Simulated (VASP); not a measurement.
# ScAl3 (Pm-3m) in VASP: a series of runs

The runs below take ScAl3 through single point, relaxation of cell and atoms, with PBEsol.

Program: VASP 6.6.1. These are calculated values, not measurements. Logs are shortened: lines on timing, memory, paths and dates and some standing lists are left out, and cuts for length are marked.

## (1) The cell of the first run

Symmetry: Pm-3m, No. 221, cubic system. Conventional cell: a = 4.070 Å, b = 4.070 Å, c = 4.070 Å, α = 90.00°, β = 90.00°, γ = 90.00°. Within 3.8 Å of Sc (site symmetry m-3m) lie 12 Al at 2.88 Å. Al (site symmetry 4/mmm) has 4 Sc at 2.88 Å and 8 Al at 2.88 Å within 3.8 Å.

## (2) Single point, PBEsol

INCAR reads:

```
SYSTEM = ScAl3
PREC = Accurate
ENCUT = 520
EDIFF = 1E-7
ISMEAR = 0
SIGMA = 0.1
LREAL = .FALSE.
LASPH = .TRUE.
NELM = 80
ALGO = Normal
ISIF = 2
LWAVE = .FALSE.
LCHARG = .FALSE.
GGA = PS
NBANDS = 18
```

KPOINTS reads:

```
regular mesh
0
G
  10 10 10
  0 0 0
```

POSCAR reads:

```
ScAl3
1.0
    4.0703338156      0.0000000000      0.0000000000
    0.0000000000      4.0703338156      0.0000000000
    0.0000000000      0.0000000000      4.0703338156
Sc Al
1 3
Direct
    0.0000000000      0.0000000000      0.0000000000
    0.5000000000      0.5000000000      0.0000000000
    0.5000000000      0.0000000000      0.5000000000
    0.0000000000      0.5000000000      0.5000000000
```

Potentials or basis: VASP PAW PBE potentials, release 64 (Sc_sv, Al).

The run is started by

```bash
> cat potpaw_PBE.64/Sc_sv/POTCAR potpaw_PBE.64/Al/POTCAR > POTCAR
> mpirun -np 1 vasp_std > vasp.out
```

OUTCAR:

```text
SYSTEM = ScAl3
   PREC = Accurate
   ENCUT = 520
   EDIFF = 1E-7
   ISMEAR = 0
   LREAL = .FALSE.
   LASPH = .TRUE.
   NELM = 80
   ISIF = 2
   GGA = PS

 ion  position               nearest neighbor table
   1  0.000  0.000  0.000-   2 2.88   3 2.88   4 2.88   3 2.88   4 2.88   2 2.88   4 2.88   4 2.88
                             2 2.88   3 2.88   3 2.88   2 2.88
   2  0.500  0.500  0.000-   1 2.88   3 2.88   4 2.88   3 2.88   4 2.88   1 2.88   3 2.88   3 2.88
                             1 2.88   4 2.88   4 2.88   1 2.88
   3  0.500  0.000  0.500-   1 2.88   2 2.88   4 2.88   1 2.88   2 2.88   2 2.88   4 2.88   2 2.88
                             1 2.88   4 2.88   1 2.88   4 2.88
   4  0.000  0.500  0.500-   1 2.88   2 2.88   3 2.88   1 2.88   2 2.88   1 2.88   3 2.88   1 2.88
                             2 2.88   3 2.88   2 2.88   3 2.88

  LATTYP: Found a simple cubic cell.
 ALAT       =     4.0703338156

  Lattice vectors:

 A1 = (   4.0703338156,   0.0000000000,   0.0000000000)
 A2 = (   0.0000000000,   4.0703338156,   0.0000000000)
 A3 = (   0.0000000000,   0.0000000000,   4.0703338156)

Analysis of symmetry for initial positions (statically):
=====================================================================
 Subroutine PRICEL returns:
 Original cell was already a primitive cell.

 Routine SETGRP: Setting up the symmetry group for a
 simple cubic supercell.

 Subroutine GETGRP returns: Found 48 space group operations
 (whereof 48 operations were pure point group operations)
 out of a pool of 48 trial point group operations.

The static configuration has the point symmetry O_h .

Analysis of symmetry for dynamics (positions and initial velocities):
=====================================================================
 Subroutine PRICEL returns:
 Original cell was already a primitive cell.

 Routine SETGRP: Setting up the symmetry group for a
 simple cubic supercell.

 Subroutine GETGRP returns: Found 48 space group operations
 (whereof 48 operations were pure point group operations)
 out of a pool of 48 trial point group operations.

The dynamic configuration has the point symmetry O_h .

 Subroutine INISYM returns: Found 48 space group operations
 (whereof 48 operations are pure point group operations),
 and found     1 'primitive' translations

----------------------------------------------------------------------------------------

                                     Primitive cell

  volume of cell :      67.4357

  direct lattice vectors                    reciprocal lattice vectors
[... 93 lines left out ...]
   EDIFFG = 0.1E-05   stopping-criterion for IOM
   NSW    =      0    number of steps for IOM
   IBRION =     -1    ionic relax: 0-MD 1-quasi-New 2-CG
   NFREE  =      0    steps in history (QN), initial steepest desc. (CG)
   ISIF   =      2    stress and relaxation
   ISYM   =      2    0-nonsym 1-usesym 2-fastsym
   POTIM  = 0.5000    time-step for ionic-motion
   TEBEG  =    0.0;   TEEND  =   0.0 temperature during run
   PSTRESS=    0.0 pullay stress
   NELECT =      20.0000    total number of electrons
   NUPDOWN=      -1.0000    fix difference up-down
   EMIN   =  10.00;   EMAX   =-10.00  energy-range for DOS
   EFERMI =   0.00;   METHOD = LEGACY
   ISMEAR =     0;   SIGMA  =   0.10  broadening in eV -4-tet -1-fermi 0-gaus
   EFERMI_NEDOS =   21; number of points for ismear=-14 and -15
   IALGO  =     38    algorithm
   IMIX   =      4    mixing-type and parameters
     AMIX     =   0.40;   BMIX     =  1.00
     AMIX_MAG =   1.60;   BMIX_MAG =  1.00
  volume/ion in A,a.u.               =      16.86       113.77
  Fermi-wavevector in a.u.,A,eV,Ry     =   1.091746  2.063100 16.216900  1.191909
  Thomas-Fermi vector in A             =   2.227997
   LORBIT       =      0    0 simple, 1 ext, 2 COOP (PROOUT), +10 PAW based schemes
   GGA     = PS    functional components
   LHFCALC =     F    Hartree Fock is set to
   AEXX    =    0.0000 exact exchange contribution
   IVDW    =     0    specifies the selected vdW correction
   LEPSILON=     F    determine dielectric tensor
   LRPA    =     F    only Hartree local field effects (RPA)
 non-spin polarized calculation
 Gauss-broadening in eV      SIGMA  =   0.10
  energy-cutoff  :      520.00
  volume of cell :       67.44
 maximum number of plane-waves:      1856
   NGX = 15   NGY = 15   NGZ = 15

 number of electron      19.9999997 magnetization

 Free energy of the ion-electron system (eV)
  ---------------------------------------------------
  ext. energy  EPLUGINS =         0.00000000
  ---------------------------------------------------
  free energy    TOTEN  =       -20.76639837 eV

  energy without entropy =      -20.76088213  energy(sigma->0) =      -20.76364025

 E-fermi :   7.3308     XC(G=0): -10.5493

 val. band max:        7.3270924367   @ k =   0.3000   0.0000   0.0000
 cond. band min:       7.3642675518   @ k =   0.5000   0.3000   0.2000
 fundamental gap:      0.0371751151
 Fermi energy:         7.3307553664

 k-point     1 :       0.0000    0.0000    0.0000
  band No.  band energies     occupation
      1     -41.3810      2.00000
      2     -20.1847      2.00000
      3     -20.1847      2.00000
      4     -20.1847      2.00000
      5      -2.7719      2.00000
      6       4.6772      2.00000
[... 481 lines left out ...]
      5      -1.7754      2.00000
      6       1.7586      2.00000
[... 10 lines left out ...]
     17      12.2064      0.00000
     18      12.9952      0.00000

 [... further k-points ...]

------------------------ aborting loop because EDIFF is reached ----------------------------------------

  FORCE on cell =-STRESS in cart. coord.  units (eV):
  Direction    XX          YY          ZZ          XY          YZ          ZX
  --------------------------------------------------------------------------------------
  -------------------------------------------------------------------------------------
  Total        0.0671862      0.0671862      0.0671862     -0.0000000      0.0000000      0.0000000
  in kB        1.5962495      1.5962495      1.5962495     -0.0000000      0.0000000      0.0000000
  external PRESSURE =       1.5962495 kB  Pullay stress =       0.0000000 kB

 VOLUME and BASIS-vectors are now :
 -----------------------------------------------------------------------------
  energy-cutoff  :      520.00
  volume of cell :       67.44
      direct lattice vectors                 reciprocal lattice vectors
     4.070333816  0.000000000  0.000000000     0.245680095  0.000000000  0.000000000
     0.000000000  4.070333816  0.000000000     0.000000000  0.245680095  0.000000000
     0.000000000  0.000000000  4.070333816     0.000000000  0.000000000  0.245680095

 POSITION                                       TOTAL-FORCE (eV/Angst)
 -----------------------------------------------------------------------------------
      0.00000      0.00000      0.00000         0.000000      0.000000      0.000000
      2.03517      2.03517      0.00000         0.000000      0.000000      0.000000
      2.03517      0.00000      2.03517         0.000000      0.000000      0.000000
      0.00000      2.03517      2.03517         0.000000      0.000000      0.000000
 -----------------------------------------------------------------------------------
    total drift:                                0.000000     -0.000000      0.000000

  FREE ENERGIE OF THE ION-ELECTRON SYSTEM (eV)
  ---------------------------------------------------
  free  energy   TOTEN  =       -20.7663983723 eV

  energy  without entropy=      -20.7608821332  energy(sigma->0) =      -20.76364025
```

It took 30 s on 1 thread of Intel Xeon 6975P-C (Granite Rapids), shared host; peak memory 0.2 GiB.

What came out:

```yaml
Free_energy: -20.7664 eV
Pressure: 0.2 GPa
Band_gap_on_the_k_mesh: zero (bands 10 and 11 overlap by 3.91 eV)
```

Levels at points of the mesh, in eV from the Fermi level:
```csv
k point,band 7,band 8,band 9,band 10,band 11,band 12,band 13,band 14
"(0.00, 0.00, 0.00)",-2.65,-1.82,-1.82,-1.82,1.21,1.29,1.29,1.29
"(0.50, 0.00, 0.00)",-1.75,-1.75,-1.53,0.94,1.02,1.02,1.33,1.64
"(0.50, 0.50, 0.00)",-5.65,-4.41,-0.56,-0.56,1.20,1.37,2.08,2.52
"(0.50, 0.50, 0.50)",-4.82,-4.54,-2.97,-2.97,-2.97,0.94,2.63,2.63
```

Caveat: the PAW data sets were made with another functional, which shifts forces and pressure a little.

## (3) Single point, PBEsol

INCAR reads:

```
PREC = Accurate
ENCUT = 520
EDIFF = 1E-7
ISMEAR = 0
SIGMA = 0.1
LREAL = Auto
LASPH = True
NELM = 80
ALGO = Fast
ISIF = 2
LWAVE = False
LCHARG = False
GGA = PS
NBANDS = 54
```

KPOINTS reads:

```
Automatic mesh
0
Gamma
  6 6 6
```

POSCAR reads:

```
ScAl3
1.0
   -4.0703338156      4.0703338156      4.0703338156
    4.0703338156     -4.0703338156      4.0703338156
    4.0703338156      4.0703338156     -4.0703338156
Sc Al
4 12
Direct
    0.5000000000      0.5000000000      0.0000000000
    0.0000000000      0.0000000000      0.0000000000
    0.0000000000      0.5000000000      0.5000000000
    0.5000000000      0.0000000000      0.5000000000
    0.7500000000      0.7500000000      0.5000000000
    0.2500000000      0.2500000000      0.5000000000
    0.2500000000      0.7500000000      0.0000000000
    0.7500000000      0.2500000000      0.0000000000
    0.7500000000      0.5000000000      0.7500000000
    0.2500000000      0.0000000000      0.7500000000
    0.2500000000      0.5000000000      0.2500000000
    0.7500000000      0.0000000000      0.2500000000
    0.5000000000      0.2500000000      0.2500000000
    0.0000000000      0.7500000000      0.2500000000
    0.0000000000      0.2500000000      0.7500000000
    0.5000000000      0.7500000000      0.7500000000
```

Potentials or basis: VASP PAW PBE potentials, release 64 (Sc_sv, Al).

The run is started by

```bash
> cat potpaw_PBE.64/Sc_sv/POTCAR potpaw_PBE.64/Al/POTCAR > POTCAR
> mpirun -np 1 vasp_std > vasp.out
```

OUTCAR:

```text
PREC = Accurate
   ENCUT = 520
   EDIFF = 1E-7
   ISMEAR = 0
   LREAL = Auto
   LASPH = True
   NELM = 80
   ISIF = 2
   GGA = PS

 ion  position               nearest neighbor table
   1  0.500  0.500  0.000-   5 2.88   7 2.88   8 2.88   9 2.88  11 2.88  12 2.88  13 2.88  14 2.88
                            16 2.88   6 2.88  10 2.88  15 2.88
   2  0.000  0.000  0.000-   6 2.88   7 2.88   8 2.88  10 2.88  11 2.88  12 2.88  13 2.88  14 2.88
                            15 2.88   5 2.88   9 2.88  16 2.88
   3  0.000  0.500  0.500-   5 2.88   6 2.88   7 2.88   9 2.88  10 2.88  11 2.88  14 2.88  15 2.88
                            16 2.88   8 2.88  12 2.88  13 2.88
   4  0.500  0.000  0.500-   5 2.88   6 2.88   8 2.88   9 2.88  10 2.88  12 2.88  13 2.88  15 2.88
                            16 2.88   7 2.88  11 2.88  14 2.88
   5  0.750  0.750  0.500-   2 2.88   3 2.88   4 2.88   9 2.88  10 2.88  12 2.88  14 2.88  15 2.88
                            16 2.88   1 2.88  13 2.88  11 2.88
   6  0.250  0.250  0.500-   1 2.88   3 2.88   4 2.88   9 2.88  10 2.88  11 2.88  13 2.88  15 2.88
                            16 2.88   2 2.88  14 2.88  12 2.88
   7  0.250  0.750  0.000-   1 2.88   2 2.88   4 2.88  10 2.88  11 2.88  12 2.88  13 2.88  14 2.88
                            16 2.88   3 2.88  15 2.88   9 2.88
   8  0.750  0.250  0.000-   1 2.88   2 2.88   3 2.88   9 2.88  11 2.88  12 2.88  13 2.88  14 2.88
                            15 2.88   4 2.88  16 2.88  10 2.88
[... 1102 lines left out ...]
     52       8.9635      0.00000
 [bands above 52 left out]

------------------------ aborting loop because EDIFF is reached ----------------------------------------

  FORCE on cell =-STRESS in cart. coord.  units (eV):
  Direction    XX          YY          ZZ          XY          YZ          ZX
  --------------------------------------------------------------------------------------
  -------------------------------------------------------------------------------------
  Total        0.3407279      0.3407279      0.3407279     -0.0000000      0.0000000     -0.0000000
  in kB        2.0238026      2.0238026      2.0238026     -0.0000000      0.0000000     -0.0000000
  external PRESSURE =       2.0238026 kB  Pullay stress =       0.0000000 kB

 VOLUME and BASIS-vectors are now :
 -----------------------------------------------------------------------------
  energy-cutoff  :      520.00
  volume of cell :      269.74
      direct lattice vectors                 reciprocal lattice vectors
    -4.070333816  4.070333816  4.070333816     0.000000000  0.122840048  0.122840048
     4.070333816 -4.070333816  4.070333816     0.122840048  0.000000000  0.122840048
     4.070333816  4.070333816 -4.070333816     0.122840048  0.122840048  0.000000000

 POSITION                                       TOTAL-FORCE (eV/Angst)
 -----------------------------------------------------------------------------------
      0.00000      0.00000      4.07033        -0.000000      0.000000      0.000000
      0.00000      0.00000      0.00000        -0.000000      0.000000     -0.000000
      4.07033      0.00000      0.00000         0.000000     -0.000000     -0.000000
      0.00000      4.07033      0.00000         0.000000      0.000000     -0.000000
      2.03517      2.03517      4.07033         0.000000     -0.000000      0.000000
      2.03517      2.03517      0.00000        -0.000000      0.000000     -0.000000
[... 8 lines left out ...]
      4.07033      2.03517     -2.03517        -0.000000      0.000000      0.000000
      4.07033      2.03517      2.03517         0.000000     -0.000000      0.000000
 -----------------------------------------------------------------------------------
    total drift:                                0.000000      0.000000     -0.000000

  FREE ENERGIE OF THE ION-ELECTRON SYSTEM (eV)
  ---------------------------------------------------
  free  energy   TOTEN  =       -83.0851951047 eV

  energy  without entropy=      -83.0574395290  energy(sigma->0) =      -83.07131732
```

OSZICAR:

```text
N       E                     dE             d eps       ncg     rms          rms(c)
DAV:   1     0.952568528255E+03    0.95257E+03   -0.30919E+04  1752   0.135E+03
DAV:   2     0.262663226278E+02   -0.92630E+03   -0.90455E+03  2368   0.531E+02
[... 16 lines left out ...]
RMM:  19    -0.830851958328E+02    0.98689E-06   -0.48106E-05  2510   0.333E-02    0.659E-03
RMM:  20    -0.830851967828E+02   -0.95006E-06   -0.99701E-06  2459   0.112E-02    0.820E-03
RMM:  21    -0.830851953186E+02    0.14643E-05   -0.24321E-06  2147   0.122E-02    0.538E-03
RMM:  22    -0.830851950944E+02    0.22415E-06   -0.31138E-06  2166   0.649E-03    0.222E-03
RMM:  23    -0.830851951078E+02   -0.13340E-07   -0.15740E-06  2042   0.570E-03    0.480E-04
RMM:  24    -0.830851951047E+02    0.30341E-08   -0.21467E-07  1602   0.310E-03
   1 F= -.83085195E+02 E0= -.83071317E+02  d E =-.277556E-01
```

stdout:

```text
POSCAR found type information on POSCAR ScAl
 POSCAR found :  2 types and      16 ions
 scaLAPACK will be used
 -----------------------------------------------------------------------------
|                                                                             |
|                                                                             |
|     You enforced a specific xc type in the INCAR file but a different       |
|     I HOPE YOU KNOW WHAT YOU ARE DOING!                                     |
|                                                                             |
 -----------------------------------------------------------------------------

 LDA part: xc-table for (Slater+PW92), standard interpolation
 POSCAR, INCAR and KPOINTS ok, starting setup
 FFT: planning ... GRIDC
 FFT: planning ... GRID_SOFT
 FFT: planning ... GRID
 WAVECAR not read
 entering main loop
```

Run time: 6.3 min. Hardware: 1 thread of Intel Xeon 6975P-C (Granite Rapids), shared host; peak memory 0.47 GiB.

What came out:

```
Free energy            : -83.0852 eV
Pressure               : 0.2 GPa
Band gap on the k mesh : zero (bands 40 and 41 overlap by 1.50 eV)
```

Levels at points of the mesh, in eV from the Fermi level:
```csv
k point,band 38,band 39,band 40,band 41,band 42,band 43
"(0.00, 0.00, 0.00)",-0.57,-0.57,-0.57,1.20,1.20,1.20
"(0.50, 0.00, 0.00)",-1.55,0.01,0.01,0.07,0.07,0.17
"(0.50, 0.50, 0.50)",-1.53,0.93,0.94,0.94,0.94,1.01
```

Caveat: the PAW data sets were made with another functional, which shifts forces and pressure a little.

(Continued in part 2 of 2.)
